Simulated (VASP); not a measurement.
Here is a VASP 6.6.1 calculation.

The input INCAR:

```
  PREC = Accurate
  ENCUT = 520
  EDIFF = 1E-7
  ISMEAR = 0
  SIGMA = 0.15
  LREAL = False
  LASPH = True
  NELM = 80
  ALGO = Normal
  ISIF = 2
  LWAVE = False
  LCHARG = True
  GGA = PS
  LELF = True
  LVHAR = True
  NBANDS = 52
```

The input KPOINTS:

```
Automatic mesh
0
Gamma
  9 9 8
```

File POSCAR:

```
Zr3O
1.0
    5.7109074789      0.0000000000      0.0000000000
   -2.8554537395      4.9457909554      0.0000000000
    0.0000000000      0.0000000000      4.9296553358
Zr O
6 2
Direct
    0.3327567562      0.0000000000      0.0000000000
    0.3327567562      0.3327567562      0.5000000000
    0.0000000000      0.3327567562      0.0000000000
    0.6672432438      0.0000000000      0.5000000000
    0.6672432438      0.6672432438      0.0000000000
    0.0000000000      0.6672432438      0.5000000000
    0.3333333333      0.6666666667      0.2500000000
    0.6666666667      0.3333333333      0.7500000000
```

Potentials or basis: VASP PAW PBE potentials, release 64 (Zr_sv, O).

The run is started by

```bash
$ cat potpaw_PBE.64/Zr_sv/POTCAR potpaw_PBE.64/O/POTCAR > POTCAR
$ mpirun -np 1 vasp_std > vasp.out
```

(1) Predict the pressure.

(2) What does it give for the largest force?

(3) What does it give for the band gap on the k mesh?

## Answers

(1) -0.5 GPa.

(2) 0.655 eV/Å.

(3) zero (bands 42 and 43 overlap by 0.78 eV).

Caveat: the stress differs along the axes, from -4 to 7 GPa; the PAW data sets were made with another functional, which shifts forces and pressure a little.

The PBEsol single point behind this (8 atoms in its input) took 3.4 min (wall time) on one MPI rank of Intel Xeon 6975P-C (Granite Rapids). The host was shared with other jobs.
